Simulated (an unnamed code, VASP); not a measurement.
ZnSe: VASP beside the unnamed code

```
Zn Se
1.0
     0.00000    2.86592    2.86592
     5.73184    2.86592   -2.86592
    -5.73184    2.86592   -2.86592
Zn Se
4 4
Direct
  0.00000 0.00000 0.00000
  0.50000 0.50000 0.00000
  0.50000 0.00000 0.50000
  0.00000 0.50000 0.50000
  0.50000 0.12500 0.87500
  0.00000 0.62500 0.87500
  0.00000 0.12500 0.37500
  0.50000 0.62500 0.37500
```

Alike in both runs: task single point; functional PBE; k mesh 4 × 2 × 2; occupations gaussian, width 0.1 eV; no spin polarisation.

|  | VASP | unnamed code |
| --- | --- | --- |
| version | VASP 6.6.1 | unnamed code |
| potentials or method | VASP PAW PBE potentials, release 64 (Zn, Se), cutoff 520 eV | scalar-relativistic, plane waves, PAW |
| valence electrons in the cell | 72 | 112 |

```tsv
	VASP	unnamed code	unnamed code less VASP
gap on the k mesh at the Fermi level (eV)	1.15	1.15	-0.001
least direct gap on the mesh (eV)	1.15	1.15	-0.001
```

VASP's potentials hold 72 valence electrons a cell and the unnamed code's 112, so a difference there can come from the potentials and not from the codes.

The k mesh is coarse, so the values compare programs but aren't converged.

How long it took:

- unnamed code: 8.7 s of wall time on 1 thread of an Arm Neoverse V1, started by `dft run input.yaml --threads 1 --pin off --max-ram 2560MiB --backend cpu --events-out ev --progress --plain --runs-dir out`.

Each run was timed once on a host shared with other jobs, which can slow it. A time includes anything else that the run computed. The unnamed code was a development build.
